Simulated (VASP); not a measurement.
Wanted: the native input for a VASP 6.6.1 run.

```
Task                   : single point
Functional             : PBE
Potentials or basis    : VASP PAW PBE potentials, release 64 (Na_pv, H)
Cutoff                 : 520 eV
k mesh                 : 6 × 6 × 6
Occupations            : gaussian, width 0.02 eV
Spin                   : no spin polarisation
Dipole correction      : no
Further INCAR settings : ALGO = Normal; EDIFF = 1e-07; NBANDS = 16
```

The structure of NaH lies in POSCAR:

```
NaH
1.0
    3.9728265287      0.0000000000      0.0000000000
   -1.9864132644      3.4405686987      0.0000000000
    0.0000000000      0.0000000000      4.8778371139
Na H
2 2
Direct
    0.3333333333      0.6666666667      0.2500000000
    0.6666666667      0.3333333333      0.7500000000
    0.3333333333      0.6666666667      0.7500000000
    0.6666666667      0.3333333333      0.2500000000
```

These files were run (other wordings do the same):

INCAR

```
SYSTEM = NaH
PREC     = Accurate       ! precision mode
ENCUT    = 520            ! plane-wave cutoff, eV
EDIFF    = 1E-7           ! SCF threshold, eV
ISMEAR   = 0              ! smearing method
SIGMA    = 0.02           ! smearing width, eV
LREAL    = .FALSE.        ! projectors in reciprocal space
LASPH    = .TRUE.         ! aspherical terms in the spheres
NELM     = 80             ! most SCF steps
ALGO     = Normal         ! electronic algorithm
ISIF     = 2              ! what is computed and relaxed
LWAVE    = .FALSE.        ! write WAVECAR
LCHARG   = .FALSE.        ! write CHGCAR
GGA      = PE             ! functional
NBANDS   = 16             ! bands
```

KPOINTS

```
regular mesh
0
G
  6 6 6
  0 0 0
```

Potentials or basis: VASP PAW PBE potentials, release 64 (Na_pv, H).

Command:

```console
$ cat potpaw_PBE.64/Na_pv/POTCAR potpaw_PBE.64/H/POTCAR > POTCAR
$ mpirun -np 1 vasp_std > vasp.out
```

It gave:

```yaml
Pressure: -0.1 GPa
Band_gap_on_the_k_mesh: 3.35 eV (least direct gap 4.23 eV)
```

Wall time 11 s on 1 thread of Intel(R) Xeon(R) 6975P-C (Granite Rapids), on a shared host, peak memory 0.18 GiB.
